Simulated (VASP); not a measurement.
Runs of VASP 6.6.1 on Ru. The structure is that of space group P6_3/mmc (No. 194), or close to it. The cells are those of the table. 

| cell | gap on the mesh (eV) | pressure (GPa) |
| --- | --- | --- |
| a = 2.645, b = 2.645, c = 4.187 Å, angles 90.0, 90.0, 120.0°, 2 atoms | none | 26.3 |
| a = 2.674, b = 2.674, c = 4.227 Å, angles 90.0, 90.0, 120.0°, 2 atoms | none | 12.9 |
| a = 2.702, b = 2.702, c = 4.266 Å, angles 90.0, 90.0, 120.0°, 2 atoms | none | (a) |
| a = 2.730, b = 2.730, c = 4.304 Å, angles 90.0, 90.0, 120.0°, 2 atoms | none | -8.0 |

Alike in all rows: task single point; level r2SCAN; potentials or basis VASP PAW PBE potentials, release 64 (Ru_pv); no spin polarisation; k mesh 18 × 18 × 10; cutoff (eV) 520; smearing gaussian 0.1 eV.

Question: Fill in the values left out.

Answer: (a) 1.5.

Caveats: the PAW data sets were made with another functional, which shifts forces and pressure a little; the cell stands under pressure (at least some runs); the cell stands under tension (at least some runs).

A k mesh can miss the band edges, and the runs leave out spin-orbit coupling on Ru.

A gap of «none» marks levels without a gap at the run's occupations.

Time and hardware: 4 timed runs behind this (r2SCAN single point; inputs of 2 atoms) took 12 to 16 min of wall time each, on one MPI rank of AMD EPYC 7R13. Launch command: `mpirun -np 1 vasp_std > vasp.out`. The hosts were shared with other jobs.
